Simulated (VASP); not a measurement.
# NaI (Fm-3m) in VASP: single point with PBE+D3(BJ)

Aim: the single point of NaI with PBE+D3(BJ).

All numbers are computed with VASP 6.6.1; they aren't measurements. Logs are shortened: lines on timing, memory, paths and dates and some standing lists are left out, and cuts for length are marked.

**1. The cell of the first run**

The structure is cubic, space group Fm-3m (No. 225). The conventional cell has a = 6.360 Å, b = 6.360 Å, c = 6.360 Å, α = 90.00°, β = 90.00°, γ = 90.00°. Na (site symmetry m-3m) has 6 I at 3.18 Å within 4.2 Å. Within 4.2 Å of I (site symmetry m-3m) lie 6 Na at 3.18 Å.

**2. Single point, PBE+D3(BJ)**

Contents of INCAR:

```
PREC = Accurate
ENCUT = 500
EDIFF = 1E-6
ISMEAR = 0
SIGMA = 0.02
LREAL = False
LASPH = True
NELM = 120
ALGO = Normal
ISIF = 2
LWAVE = False
LCHARG = False
GGA = PE
IVDW = 12
NBANDS = 14
GGA_COMPAT = False
```

Contents of KPOINTS:

```
regular mesh
0
Gamma
  6 6 6
```

Contents of POSCAR:

```
NaI
1.0
    0.0000000000      3.1801151004      3.1801151004
    3.1801151004      0.0000000000      3.1801151004
    3.1801151004      3.1801151004      0.0000000000
Na I
1 1
Direct
    0.0000000000      0.0000000000      0.0000000000
    0.5000000000      0.5000000000      0.5000000000
```

Potentials or basis: VASP PAW PBE potentials, release 64 (Na_pv, I).

Launch:

```console
> cat potpaw_PBE.64/Na_pv/POTCAR potpaw_PBE.64/I/POTCAR > POTCAR
> mpirun -np 1 vasp_std > vasp.out
```

OUTCAR:

```text
PREC = Accurate
   ENCUT = 500
   EDIFF = 1E-6
   ISMEAR = 0
   LREAL = False
   LASPH = True
   NELM = 120
   ISIF = 2
   GGA = PE
   IVDW = 12
 IVDW          = 12

 ion  position               nearest neighbor table
   1  0.000  0.000  0.000-   2 3.18   2 3.18   2 3.18   2 3.18   2 3.18   2 3.18
   2  0.500  0.500  0.500-   1 3.18   1 3.18   1 3.18   1 3.18   1 3.18   1 3.18

  LATTYP: Found a face centered cubic cell.
 ALAT       =     6.3602302008

  Lattice vectors:

 A1 = (   0.0000000000,   3.1801151004,   3.1801151004)
 A2 = (   3.1801151004,   0.0000000000,   3.1801151004)
 A3 = (   3.1801151004,   3.1801151004,   0.0000000000)

Analysis of symmetry for initial positions (statically):
=====================================================================
 Subroutine PRICEL returns:
 Original cell was already a primitive cell.

 Routine SETGRP: Setting up the symmetry group for a
 face centered cubic supercell.

 Subroutine GETGRP returns: Found 48 space group operations
 (whereof 48 operations were pure point group operations)
 out of a pool of 48 trial point group operations.

The static configuration has the point symmetry O_h .

Analysis of symmetry for dynamics (positions and initial velocities):
=====================================================================
 Subroutine PRICEL returns:
 Original cell was already a primitive cell.

 Routine SETGRP: Setting up the symmetry group for a
 face centered cubic supercell.

 Subroutine GETGRP returns: Found 48 space group operations
 (whereof 48 operations were pure point group operations)
 out of a pool of 48 trial point group operations.

The dynamic configuration has the point symmetry O_h .

 Subroutine INISYM returns: Found 48 space group operations
 (whereof 48 operations are pure point group operations),
 and found     1 'primitive' translations

----------------------------------------------------------------------------------------

                                     Primitive cell

  volume of cell :      64.3218

  direct lattice vectors                    reciprocal lattice vectors
     0.000000000  3.180115100  3.180115100    -0.157227014  0.157227014  0.157227014
     3.180115100  0.000000000  3.180115100     0.157227014 -0.157227014  0.157227014
     3.180115100  3.180115100  0.000000000     0.157227014  0.157227014 -0.157227014

  length of vectors
     4.497361905  4.497361905  4.497361905     0.272325176  0.272325176  0.272325176

  position of ions in fractional coordinates (direct lattice)
     0.000000000  0.000000000  0.000000000
     0.500000000  0.500000000  0.500000000

  ion indices of the primitive-cell ions
   primitive index   ion index
                 1           1
[... 79 lines left out ...]
   ISMEAR =     0;   SIGMA  =   0.02  broadening in eV -4-tet -1-fermi 0-gaus
   EFERMI_NEDOS =   21; number of points for ismear=-14 and -15
   IALGO  =     38    algorithm
   IMIX   =      4    mixing-type and parameters
     AMIX     =   0.40;   BMIX     =  1.00
     AMIX_MAG =   1.60;   BMIX_MAG =  1.00
  volume/ion in A,a.u.               =      32.16       217.03
  Fermi-wavevector in a.u.,A,eV,Ry     =   0.984762  1.860931 13.194338  0.969756
  Thomas-Fermi vector in A             =   2.116019
   LORBIT       =      0    0 simple, 1 ext, 2 COOP (PROOUT), +10 PAW based schemes
   GGA     = PE    functional components
   LHFCALC =     F    Hartree Fock is set to
   AEXX    =    0.0000 exact exchange contribution
   IVDW    =    12    specifies the selected vdW correction
   LEPSILON=     F    determine dielectric tensor
   LRPA    =     F    only Hartree local field effects (RPA)
 non-spin polarized calculation
 Gauss-broadening in eV      SIGMA  =   0.02
  energy-cutoff  :      500.00
  volume of cell :       64.32
 maximum number of plane-waves:      1660
 NGX is ok and might be reduce to    36

 number of electron      14.0000003 magnetization

 Free energy of the ion-electron system (eV)
  ---------------------------------------------------
  ext. energy  EPLUGINS =         0.00000000
  ---------------------------------------------------
  free energy    TOTEN  =        -5.36481385 eV

  energy without entropy =       -5.36481385  energy(sigma->0) =       -5.36481385

 E-fermi :   1.3330     XC(G=0):  -7.9189

 val. band max:        1.1853674363   @ k =   0.0000   0.0000   0.0000
 cond. band min:       4.9725584677   @ k =   0.0000   0.0000   0.0000
 fundamental gap:      3.7871910314
 Fermi energy:         1.3329908014

 k-point     1 :       0.0000    0.0000    0.0000
  band No.  band energies     occupation
      1     -21.1992      2.00000
      2     -21.1992      2.00000
      3     -21.1992      2.00000
      4      -9.9748      2.00000
      5       1.1854      2.00000
      6       1.1854      2.00000
      7       1.1854      2.00000
      8       4.9726      0.00000
      9       9.1118      0.00000
     10       9.1118      0.00000
     11       9.1118      0.00000
     12      11.0188      0.00000
     13      11.0188      0.00000
     14      11.6519      0.00000
[... 241 lines left out ...]
      1     -21.2036      2.00000
      2     -21.2021      2.00000
      3     -21.2015      2.00000
      4      -9.5103      2.00000
      5      -0.6425      2.00000
      6      -0.0297      2.00000
      7       0.2085      2.00000
      8       6.6307      0.00000
      9       7.6635      0.00000
     10       9.9152      0.00000
     11       9.9757      0.00000
     12      13.1095      0.00000
     13      13.9138      0.00000
     14      14.1196      0.00000

------------------------ aborting loop because EDIFF is reached ----------------------------------------

 Edisp (eV)   -0.53510

 E8    (eV) :    -0.2479

  FORCE on cell =-STRESS in cart. coord.  units (eV):
  Direction    XX          YY          ZZ          XY          YZ          ZX
  --------------------------------------------------------------------------------------
  -------------------------------------------------------------------------------------
  Total       0.00579     0.00579     0.00579     0.00000     0.00000    -0.00000
  in kB       0.14423     0.14423     0.14423     0.00000     0.00000    -0.00000
  external pressure =        0.14 kB  Pullay stress =        0.00 kB

 VOLUME and BASIS-vectors are now :
 -----------------------------------------------------------------------------
  energy-cutoff  :      500.00
  volume of cell :       64.32
      direct lattice vectors                 reciprocal lattice vectors
     0.000000000  3.180115100  3.180115100    -0.157227014  0.157227014  0.157227014
     3.180115100  0.000000000  3.180115100     0.157227014 -0.157227014  0.157227014
     3.180115100  3.180115100  0.000000000     0.157227014  0.157227014 -0.157227014

 POSITION                                       TOTAL-FORCE (eV/Angst)
 -----------------------------------------------------------------------------------
      0.00000      0.00000      0.00000        -0.000000     -0.000000      0.000000
      3.18012      3.18012      3.18012         0.000000      0.000000     -0.000000
 -----------------------------------------------------------------------------------
    total drift:                                0.000000      0.000000      0.000000

  FREE ENERGIE OF THE ION-ELECTRON SYSTEM (eV)
  ---------------------------------------------------
  free  energy   TOTEN  =        -5.8999183303 eV

  energy  without entropy=       -5.8999183303  energy(sigma->0) =       -5.89991833
```

It took 15 s on 1 thread of Intel Xeon 8481C, shared host; peak memory 0.21 GiB.

Results:

- Free energy: -5.8999 eV
- Pressure: 0.0 GPa
- Band gap on the k mesh: 3.79 eV
- Dispersion energy per atom: -0.268 eV

Caveat: spin-orbit coupling is left out, which moves the levels of the heavy elements.
